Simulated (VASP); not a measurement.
H, 4 atoms in the cell. The structure is hexagonal, space group P6_3/mmc (No. 194). Conventional cell: a = 3.840 Å, b = 3.840 Å, c = 5.047 Å, α = 90.00°, β = 90.00°, γ = 120.00°. Within 1.0 Å of H (site symmetry 3m) lie 1 H at 0.74 Å. 

| Property | Result |
| --- | --- |
| Program | VASP 6.6.1 |
| Task | relaxation of cell and atoms |
| Functional | PBE |
| Potentials or basis | VASP PAW PBE potentials, release 64 (H_h) |
| Cutoff | 1230 eV |
| k mesh | 9 × 9 × 6 |
| Occupations | gaussian, width 0.02 eV |
| Spin | no spin polarisation |
| Dipole correction | no |
| Further INCAR settings | ALGO = Normal; EDIFF = 1e-07; IBRION = 2; EDIFFG = -0.01; NSW = 100; ISIF = 3 |

Potentials or basis: VASP PAW PBE potentials, release 64 (H_h).

Command:

```sh
$ cat potpaw_PBE.64/H_h/POTCAR > POTCAR
$ mpirun -np 1 vasp_std > vasp.out
```

Hardware: 1 thread of Intel(R) Xeon(R) 6975P-C (Granite Rapids), with other jobs on the host.

Estimate the wall time of this run.

Wall time 74 s on 1 thread of Intel(R) Xeon(R) 6975P-C (Granite Rapids), with other jobs on the host, peak memory 0.37 GiB. Counts: scf iterations 25, k points 48, ion steps 3.
